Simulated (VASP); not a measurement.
A run of VASP 6.6.1 is set up as follows.

File INCAR:

```
ALGO = Normal
EDIFF = 1E-6
ENCUT = 500
GGA = PE
GGA_COMPAT = F
ISIF = 2
ISMEAR = 0
LASPH = T
LCHARG = F
LREAL = F
LWAVE = F
NBANDS = 32
NELM = 120
PREC = Accurate
SIGMA = 0.2
```

File KPOINTS:

```
k-points
0
Gamma
  3 3 5
```

Contents of POSCAR:

```
B2P3
1.0
    6.4901767531      0.0000000000      0.0000000000
    0.0000000000      6.4901767531      0.0000000000
    0.0000000000      0.0000000000      3.1255372011
B P
4 6
Direct
    0.4086374703      0.9086374703      0.0000000000
    0.0913625297      0.4086374703      0.0000000000
    0.9086374703      0.5913625297      0.0000000000
    0.5913625297      0.0913625297      0.0000000000
    0.0000000000      0.0000000000      0.0000000000
    0.5000000000      0.5000000000      0.0000000000
    0.2893870568      0.7893870568      0.5000000000
    0.2106129432      0.2893870568      0.5000000000
    0.7893870568      0.7106129432      0.5000000000
    0.7106129432      0.2106129432      0.5000000000
```

Potentials or basis: VASP PAW PBE potentials, release 64 (B, P).

Launch:

```console
$ cat potpaw_PBE.64/B/POTCAR potpaw_PBE.64/P/POTCAR > POTCAR
$ mpirun -np 1 vasp_std > vasp.out
```

Problem. Predict the largest force.

Solution. 0.037 eV/Å.

Problem. Estimate the pressure.

Solution. -0.2 GPa.

Problem. Estimate the band gap on the k mesh.

Solution. Zero (bands 21 and 22 overlap by 1.98 eV).

Forces on the atoms (eV/Å):
```
B   -0.016 -0.016  0.000
B    0.016 -0.016  0.000
B   -0.016  0.016  0.000
B    0.016  0.016  0.000
P    0.000  0.000  0.000
P    0.000  0.000  0.000
P    0.026  0.026  0.000
P   -0.026  0.026  0.000
P    0.026 -0.026  0.000
P   -0.026 -0.026  0.000
```

Caveat: the k points lie up to 0.40 Å⁻¹ apart, too coarse for converged energies and pressures of a metal.

Time and hardware: the PBE single point behind this (10 atoms in its input) took 46 s (wall time) on one MPI rank of Intel Xeon 8259CL. The host was shared with other jobs, which can slow a run.
